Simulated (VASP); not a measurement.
# ScAl2As3 (P-62m) in VASP: a series of runs, part 2 of 2

VASP 6.6.1. Earlier steps stand in the parts before.

### Step 4. Relaxation of cell and atoms, PBE

This run uses another cell than the first one, of 19.53 Å³/atom.

Input file INCAR:

```
SYSTEM = ScAl2As3
PREC = Accurate
ENCUT = 600
EDIFF = 1E-6
ISMEAR = 0
SIGMA = 0.1
LREAL = .FALSE.
LASPH = .TRUE.
NELM = 60
ALGO = Normal
ISIF = 3
LWAVE = .FALSE.
LCHARG = .FALSE.
GGA = PE
IBRION = 2
NSW = 100
EDIFFG = -0.01
```

Input file KPOINTS:

```
Automatic mesh
0
G
  12 12 8
  0 0 0
```

Input file POSCAR:

```
ScAl2As3
1.0
    5.2028908596      0.0000000000      0.0000000000
   -2.6014454298      4.5058356575      0.0000000000
    0.0000000000      0.0000000000      4.9995735130
Sc Al As
1 2 3
Direct
    0.0000000000      0.0000000000      0.0000000000
    0.3333333333      0.6666666667      0.0000000000
    0.6666666667      0.3333333333      0.0000000000
    0.2842473637      0.0000000000      0.5000000000
    0.0000000000      0.2842473637      0.5000000000
    0.7157526363      0.7157526363      0.5000000000
```

Potentials or basis: VASP PAW PBE potentials, release 64 (Sc_sv, Al, As).

Run with:

```console
> cat potpaw_PBE.64/Sc_sv/POTCAR potpaw_PBE.64/Al/POTCAR potpaw_PBE.64/As/POTCAR > POTCAR
> mpirun -np 1 vasp_std > vasp.out
```

OUTCAR:

```text
SYSTEM = ScAl2As3
   PREC = Accurate
   ENCUT = 600
   EDIFF = 1E-6
   ISMEAR = 0
   LREAL = .FALSE.
   LASPH = .TRUE.
   NELM = 60
   ISIF = 3
   GGA = PE
   IBRION = 2
   NSW = 100
   EDIFFG = -0.01

 ion  position               nearest neighbor table
   1  0.000  0.000  0.000-   5 2.90   6 2.90   5 2.90   6 2.90   4 2.90   4 2.90   2 3.00   3 3.00
                             2 3.00   3 3.00   3 3.00   2 3.00
   2  0.333  0.667  0.000-   3 3.00   1 3.00   3 3.00   1 3.00   1 3.00   3 3.00   4 3.12   4 3.12
                             5 3.12   5 3.12   6 3.12   6 3.12
   3  0.667  0.333  0.000-   2 3.00   1 3.00   2 3.00   1 3.00   1 3.00   2 3.00   5 3.12   5 3.12
                             4 3.12   4 3.12   6 3.12   6 3.12
   4  0.284  0.000  0.500-   5 2.56   6 2.56   1 2.90   1 2.90   2 3.12   2 3.12   3 3.12   3 3.12

   5  0.000  0.284  0.500-   6 2.56   4 2.56   1 2.90   1 2.90   3 3.12   3 3.12   2 3.12   2 3.12

   6  0.716  0.716  0.500-   5 2.56   4 2.56   1 2.90   1 2.90   3 3.12   3 3.12   2 3.12   2 3.12

  LATTYP: Found a hexagonal cell.
 ALAT       =     5.2028908596
 C/A-ratio  =     0.9609222349

  Lattice vectors:

 A1 = (   5.2028908596,   0.0000000000,   0.0000000000)
 A2 = (  -2.6014454298,   4.5058356575,   0.0000000000)
 A3 = (   0.0000000000,   0.0000000000,   4.9995735130)

Analysis of symmetry for initial positions (statically):
=====================================================================
 Subroutine PRICEL returns:
 Original cell was already a primitive cell.

 Routine SETGRP: Setting up the symmetry group for a
 hexagonal supercell.

 Subroutine GETGRP returns: Found 12 space group operations
 (whereof 12 operations were pure point group operations)
 out of a pool of 24 trial point group operations.

The static configuration has the point symmetry D_3h.

Analysis of symmetry for dynamics (positions and initial velocities):
=====================================================================
[... 146 lines left out ...]
   IVDW    =     0    specifies the selected vdW correction
   LEPSILON=     F    determine dielectric tensor
   LRPA    =     F    only Hartree local field effects (RPA)
 conjugate gradient relaxation of ions
 non-spin polarized calculation
 Gauss-broadening in eV      SIGMA  =   0.10
  energy-cutoff  :      600.00
  volume of cell :      117.21
 maximum number of plane-waves:      3938
 NGX is ok and might be reduce to    42

--------------------------------------- Ionic step        1  -------------------------------------------

 number of electron      32.0000004 magnetization

 Free energy of the ion-electron system (eV)
  ---------------------------------------------------
  ext. energy  EPLUGINS =         0.00000000
  ---------------------------------------------------
  free energy    TOTEN  =       -28.56155767 eV

  energy without entropy =      -28.54537722  energy(sigma->0) =      -28.55346744

------------------------ aborting loop because EDIFF is reached ----------------------------------------

  FORCE on cell =-STRESS in cart. coord.  units (eV):
  Direction    XX          YY          ZZ          XY          YZ          ZX
  --------------------------------------------------------------------------------------
  -------------------------------------------------------------------------------------
  Total        0.2307326      0.2307326     -0.1330459      0.0000000      0.0000000      0.0000000
  in kB        3.1540352      3.1540352     -1.8186921      0.0000000      0.0000000      0.0000000
  external PRESSURE =       1.4964594 kB  Pullay stress =       0.0000000 kB
[... 307 lines left out ...]
--------------------------------------- Ionic step        9  -------------------------------------------

 number of electron      32.0000002 magnetization

 Free energy of the ion-electron system (eV)
  ---------------------------------------------------
  ext. energy  EPLUGINS =         0.00000000
  ---------------------------------------------------
  free energy    TOTEN  =       -28.56324623 eV

  energy without entropy =      -28.54726316  energy(sigma->0) =      -28.55525470

 E-fermi :   6.0358     XC(G=0): -10.2835

 val. band max:        6.0320590638   @ k =   0.4167  -0.0000   0.5000
 cond. band min:       6.0379791198   @ k =   0.4167   0.1667   0.3750
 fundamental gap:      0.0059200559
 Fermi energy:         6.0358412885

 k-point     1 :       0.0000    0.0000    0.0000
  band No.  band energies     occupation
      1     -43.2742      2.00000
      2     -21.9522      2.00000
      3     -21.9507      2.00000
      4     -21.9507      2.00000
      5      -7.9246      2.00000
      6      -2.9575      2.00000
[... 541 lines left out ...]
     19       7.0875      0.00000
     20       7.9550      0.00000

 [... further k-points ...]

------------------------ aborting loop because EDIFF is reached ----------------------------------------

  FORCE on cell =-STRESS in cart. coord.  units (eV):
  Direction    XX          YY          ZZ          XY          YZ          ZX
  --------------------------------------------------------------------------------------
  -------------------------------------------------------------------------------------
  Total       -0.0160390     -0.0160390      0.0364142      0.0000000     -0.0000000     -0.0000000
  in kB       -0.2197033     -0.2197033      0.4988044      0.0000000     -0.0000000     -0.0000000
  external PRESSURE =       0.0197992 kB  Pullay stress =       0.0000000 kB
[... 21 lines left out ...]
  FREE ENERGIE OF THE ION-ELECTRON SYSTEM (eV)
  ---------------------------------------------------
  free  energy   TOTEN  =       -28.5632462337 eV

  energy  without entropy=      -28.5472631642  energy(sigma->0) =      -28.55525470

 reached required accuracy - stopping structural energy minimisation
```

CONTCAR:

```text
ScAl2As3
   1.00000000000000
     5.2076886507458182    0.0000000000000000    0.0000000000000000
    -2.6038443253729091    4.5099906665142440   -0.0000000000000000
    -0.0000000000000000    0.0000000000000000    4.9800098509311521
  Sc              Al              As
     1     2     3
Direct
     0.0000000000000000    0.0000000000000000    1.0000000000000000
     0.3333333332999970    0.6666666667000030    1.0000000000000000
     0.6666666667000030    0.3333333332999970    1.0000000000000000
     0.2859398764690763    0.0000000000000000    0.5000000000000000
     0.0000000000000000    0.2859398764690763    0.5000000000000000
     0.7140601235309236    0.7140601235309236    0.5000000000000000

  0.00000000E+00  0.00000000E+00  0.00000000E+00
  0.00000000E+00  0.00000000E+00  0.00000000E+00
  0.00000000E+00  0.00000000E+00  0.00000000E+00
  0.00000000E+00  0.00000000E+00  0.00000000E+00
  0.00000000E+00  0.00000000E+00  0.00000000E+00
  0.00000000E+00  0.00000000E+00  0.00000000E+00
```

Run time: 31 min. Hardware: 1 thread of Intel Xeon 8259CL, shared host; peak memory 0.48 GiB.

What came out:

| Quantity | Value |
| --- | --- |
| Free energy | -28.5632 eV |
| Relaxed volume | 19.49 Å³/atom |
| Relaxed cell | a = 5.208 Å, b = 5.208 Å, c = 4.980 Å, α = 90.00°, β = 90.00°, γ = 120.00° |
| Space group after relaxing (to 0.1 Å) | P-62m (No. 189) |
| Energy gained by relaxing | 0.3 meV/atom |
| Ionic steps | 9 |
| Pressure after relaxing | 0.0 GPa |
| Largest force after relaxing | 0.003 eV/Å |
| Band gap on the k mesh | zero (bands 16 and 17 overlap by 0.77 eV) |

Forces in eV/Å, atoms in the order of the input:
```
Sc   0.000  0.000  0.000
Al   0.000  0.000  0.000
Al   0.000  0.000  0.000
As   0.003  0.000  0.000
As  -0.002  0.003  0.000
As  -0.002 -0.003  0.000
```

The path:
| step | energy change (eV) | largest force (eV/Å) | pressure (GPa) | volume (Å³) |
| --- | --- | --- | --- | --- |
| 1 | 0.0000 | 0.0964 | 0.15 | 117.21 |
| 2 | -0.0012 | 0.0191 | -0.20 | 117.52 |
| 3 | -0.0012 | 0.0173 | -0.21 | 117.52 |
| 4 | -0.0016 | 0.0128 | -0.07 | 117.17 |
| 5 | -0.0017 | 0.0107 | -0.01 | 117.03 |
| 6 | -0.0017 | 0.0104 | -0.02 | 117.01 |
| 7 | -0.0016 | 0.0100 | 0.01 | 116.97 |
| 8 | -0.0017 | 0.0103 | 0.01 | 117.00 |
| 9 | -0.0017 | 0.0033 | 0.00 | 116.96 |

Final structure:
```
Sc Al As
1.0
     5.20769    0.00000    0.00000
    -2.60384    4.50999    0.00000
     0.00000    0.00000    4.98001
Sc Al As
1 2 3
Direct
  0.00000 0.00000 0.00000
  0.33333 0.66667 0.00000
  0.66667 0.33333 0.00000
  0.28594 0.00000 0.50000
  0.00000 0.28594 0.50000
  0.71406 0.71406 0.50000
```

### Step 5. Overview

| task | cell | k mesh | cutoff (eV) | gap on the mesh (eV) | pressure (GPa) | relaxed volume (Å³/atom) | largest force (eV/Å) |
| --- | --- | --- | --- | --- | --- | --- | --- |
| relaxation of cell and atoms | relaxed from a = 5.248, b = 5.248, c = 4.772 Å, angles 90.0, 90.0, 120.0°, 6 atoms, atomic positions A | 6 × 6 × 4 | 600 | none | 0.0 | 19.55 | 0.04 |
| single point | a = 5.205, b = 5.205, c = 4.980 Å, angles 90.0, 90.0, 120.0°, 6 atoms, atomic positions B | 12 × 12 × 8 | 520 | none | 0.2 | - | 0.05 |
| relaxation of cell and atoms | relaxed from a = 5.203, b = 5.203, c = 5.000 Å, angles 90.0, 90.0, 120.0°, 6 atoms, atomic positions C | 12 × 12 × 8 | 600 | none | 0.0 | 19.49 | - |

Alike in all rows: level PBE; potentials or basis VASP PAW PBE potentials, release 64 (Sc_sv, Al, As); no spin polarisation; smearing gaussian 0.1 eV.

Total energies depend on the potentials used, so only differences within one code and one set of settings carry meaning.

The gap in the log of VASP goes by the Fermi energy; the results here count the filled bands.